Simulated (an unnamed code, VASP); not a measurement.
HgTe: VASP beside the unnamed code

```
CELL_PARAMETERS angstrom
0.00000 3.33728 3.09309
3.33728 0.00000 3.09309
3.33728 3.33728 0.00000
ATOMIC_POSITIONS crystal
Hg 0.00000 0.00000 0.00000
Te 0.75000 0.75000 0.75000
```

Change from the starting cell: strain +0.025 along x and y, -0.050 along z, atoms carried along.

Alike in both runs: task single point; functional PBEsol; k mesh 16 × 16 × 16; occupations gaussian, width 0.15 eV; no spin polarisation.

|  | VASP | unnamed code |
| --- | --- | --- |
| version | VASP 6.6.1 | unnamed code |
| potentials or method | VASP PAW PBE potentials, release 64 (Hg, Te) | scalar-relativistic, plane waves, PAW |
| plane-wave cutoff (eV) | 520 | 420 |
| valence electrons in the cell | 18 | 36 |

VASP gave:

```
pressure (GPa)                                                : 0.1
traceless stress, the component that is largest in VASP (GPa) : 0.70
```

**Question.** Which values does the unnamed code return?

**Answer.** Pressure (GPa): -0.1; traceless stress, the component that is largest in VASP (GPa): 0.71.

VASP's potentials were made for PBE, not for PBEsol. VASP's potentials hold 18 valence electrons a cell and the unnamed code's 36, so a difference there can come from the potentials and not from the codes.

Spin-orbit coupling is off throughout.

Run times:

- unnamed code: 28 s of wall time on 2 threads of an Intel Xeon at 2.7 GHz, started by `dft run input.yaml --threads 2 --pin off --max-ram 5120MiB --backend cpu --events-out ev --progress --plain --runs-dir out`.

Each run was timed once on a shared host, so it is rough. A time includes anything else that the run computed. The unnamed code was a development build.
